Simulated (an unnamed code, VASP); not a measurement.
# Two plane-wave programs on Be3Te2S

```
CELL_PARAMETERS angstrom
-1.91447 5.73553 2.69288
1.91447 -5.73553 2.69288
1.91447 5.73553 -2.69288
ATOMIC_POSITIONS crystal
Be 0.62226 0.77197 0.85030
Be 0.92167 0.77197 0.14970
Be 0.20839 0.70839 0.50000
Te 0.66297 0.99891 0.66406
Te 0.33485 0.99891 0.33594
S 0.99986 0.99986 0.00000
```

Alike in both runs: functional PBE; k mesh 10 × 10 × 10; occupations gaussian, width 0.02 eV; no spin polarisation.

The unnamed code relaxed the structure, and its values are those at the end. VASP's run is a single point on that final structure, the one shown.

```csv
,VASP,unnamed code
version,VASP 6.6.1,unnamed code
potentials or method,"VASP PAW PBE potentials, release 64 (Be, Te, S)","scalar-relativistic, plane waves, PAW"
plane-wave cutoff (eV),520,420
valence electrons in the cell,24,44
```

The unnamed code gave:

```
gap on the k mesh at the Fermi level (eV) : 1.72
least direct gap on the mesh (eV)         : 1.74
pressure (GPa)                            : 0.0
rms of the force components (eV/Å)        : 0.002
```

Question: Estimate VASP's values.

Answer: gap on the k mesh at the Fermi level (eV): 1.71; least direct gap on the mesh (eV): 1.73; pressure (GPa): 0.1; rms of the force components (eV/Å): 0.007.

VASP's potentials hold 24 valence electrons a cell and the unnamed code's 44, so a difference there can come from the potentials and not from the codes.

Neither program's run includes spin-orbit coupling.

Run times:

- unnamed code: 246 s of wall time on 1 thread of an AMD EPYC 7R43 (Zen 3), started by `dft run input.yaml --threads 1 --pin off --max-ram 2560MiB --backend cpu --events-out ev --progress --plain --runs-dir out`.

Each run was timed once on a host shared with other jobs, which can slow it. The unnamed code's time covers its whole relaxation, of 5 steps. The unnamed code was a development build. These times show the scale of the cost.
